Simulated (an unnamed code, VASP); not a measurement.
# Two plane-wave programs on W3Br

```
CELL_PARAMETERS angstrom
3.09273 0.00000 0.00000
0.00000 3.09273 0.00000
0.00000 0.00000 7.15740
ATOMIC_POSITIONS crystal
W 0.50000 0.50000 0.00000
W 0.00000 0.00000 0.77340
W 0.00000 0.00000 0.22660
Br 0.50000 0.50000 0.50000
```

Alike in both runs: functional PBE; k mesh 6 × 6 × 3; occupations gaussian, width 0.2 eV; no spin polarisation.

The unnamed code relaxed the structure, and its values are those at the end. VASP's run is a single point on that final structure, the one shown.

|  | VASP | unnamed code |
| --- | --- | --- |
| version | VASP 6.6.1 | unnamed code |
| potentials or method | VASP PAW PBE potentials, release 64 (W_sv, Br) | scalar-relativistic, plane waves, PAW |
| plane-wave cutoff (eV) | 520 | 420 |
| valence electrons in the cell | 49 | 49 |

|  | VASP | unnamed code | unnamed code less VASP |
| --- | --- | --- | --- |
| gap on the k mesh at the Fermi level (eV) | none | none | - |
| pressure (GPa) | 0.4 | 0.1 | -0.36 |
| rms of the force components (eV/Å) | 0.009 | 0.001 | -0.0081 |

A gap of «none» marks a metal or a gap that the smearing closes.

Spin-orbit coupling is off throughout.

How long it took:

- unnamed code: 32 s of wall time on 1 thread of an Intel Xeon at 2.5 GHz (Skylake/Cascade Lake), started by `dft run input.yaml --threads 1 --pin off --max-ram 2560MiB --backend cpu --events-out ev --progress --plain --runs-dir out`.

Each run was timed once on a shared host, so it is rough. The unnamed code's time covers its whole relaxation, of 6 steps. The unnamed code was a development build.
